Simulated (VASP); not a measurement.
The system is AlGaN2.

```
Al Ga N
1.0
     1.36590    0.78860    4.46100
    -1.36590    0.78860    4.46100
     0.00000   -1.57720    4.46100
Al Ga N
1 1 2
Direct
  0.00000 0.00000 0.00000
  0.50000 0.50000 0.50000
  0.25000 0.25000 0.25000
  0.75000 0.75000 0.75000
```

| Item | Value |
| --- | --- |
| Program | VASP 6.6.1 |
| Task | relaxation of cell and atoms |
| Functional | PBE |
| Potentials or basis | VASP PAW PBE potentials, release 64 (Al, Ga_d, N) |
| Cutoff | 600 eV |
| k mesh | 10 × 10 × 10 |
| Occupations | fermi-dirac, width 0.02 eV |
| Spin | no spin polarisation |

At the start: pressure 89.2 GPa; volume 7.21 Å³/atom.

Task: How do energy, volume and symmetry change on relaxing?

Result: Over 8 steps the energy falls by 450.9 meV/atom and the volume is 9.09 Å³/atom (+26.1 %); space group R-3m (No. 166, to 0.1 Å) before and after.

Step by step:
| step | energy change (eV) | largest force (eV/Å) | pressure (GPa) | volume (Å³) |
| --- | --- | --- | --- | --- |
| 1 | 0.0000 | 2.2958 | 89.22 | 28.83 |
| 2 | 0.1171 | 0.4460 | -36.34 | 49.03 |
| 3 | -1.7973 | 0.1539 | -3.17 | 36.88 |
| 4 | -1.8027 | 0.1109 | -0.83 | 36.49 |
| 5 | -1.8032 | 0.0915 | 0.21 | 36.32 |
| 6 | -1.8037 | 0.0005 | -0.10 | 36.37 |
| 7 | -1.8038 | 0.0072 | -0.05 | 36.36 |
| 8 | -1.8038 | 0.0012 | 0.05 | 36.35 |

Final structure:
```yaml
crystal:
  lattice:
    - [1.47533, 0.85178, 4.82129]
    - [-1.47533, 0.85178, 4.82129]
    - [0.00000, -1.70356, 4.82129]
  atoms:
    - { symbol: Al, position: [0.00000, 0.00000, 0.00000] }
    - { symbol: Ga, position: [0.50000, 0.50000, 0.50000] }
    - { symbol: N, position: [0.25391, 0.25391, 0.25391] }
    - { symbol: N, position: [0.74609, 0.74609, 0.74609] }
```

Caveat: the volume moved by over 15 % at a fixed basis, so the end points are rough.

The PBE cell relaxation behind this (4 atoms in its input) needed 22 min of wall time on one MPI rank of Intel Xeon 8259CL. Launch command: `mpirun -np 1 vasp_std > vasp.out`. The host was shared with other jobs.
